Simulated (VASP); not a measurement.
Input of a VASP 6.6.1 run:

The input INCAR:

```
SYSTEM = AlP2
PREC = Accurate
ENCUT = 500
EDIFF = 1E-6
ISMEAR = 0
SIGMA = 0.1
LREAL = .False.
LASPH = .True.
NELM = 120
ALGO = Normal
ISIF = 2
LWAVE = .False.
LCHARG = .False.
GGA = PE
NBANDS = 14
GGA_COMPAT = .False.
```

KPOINTS

```
Automatic mesh
0
Gamma
  6 6 6
  0 0 0
```

POSCAR

```
AlP2
1.0
    1.6978249504      0.9802396921      5.1278656756
   -1.6978249504      0.9802396921      5.1278656756
    0.0000000000     -1.9604793843      5.1278656756
Al P
1 2
Direct
    0.0000000000      0.0000000000      0.0000000000
    0.7500000000      0.7500000000      0.7500000000
    0.2500000000      0.2500000000      0.2500000000
```

Potentials or basis: VASP PAW PBE potentials, release 64 (Al, P).

Launch:

```bash
$ cat potpaw_PBE.64/Al/POTCAR potpaw_PBE.64/P/POTCAR > POTCAR
$ mpirun -np 1 vasp_std > vasp.out
```

(1) What does it give for the pressure?

(2) What does it give for the band gap on the k mesh?

(3) Predict the largest force.

Results:

(1) 12.1 GPa.

(2) zero (an odd number of electrons rules out a gap without spin polarisation).

(3) 1.824 eV/Å.

Caveat: the k points lie up to 0.36 Å⁻¹ apart, too coarse for converged energies and pressures of a metal; an odd number of electrons without spin polarisation forces a metal; a magnetic or distorted state may lie lower.

Run time: the PBE single point behind this (3 atoms in its input) took 32 s of wall time on one MPI rank of Intel Xeon 8481C. The host was shared with other jobs.
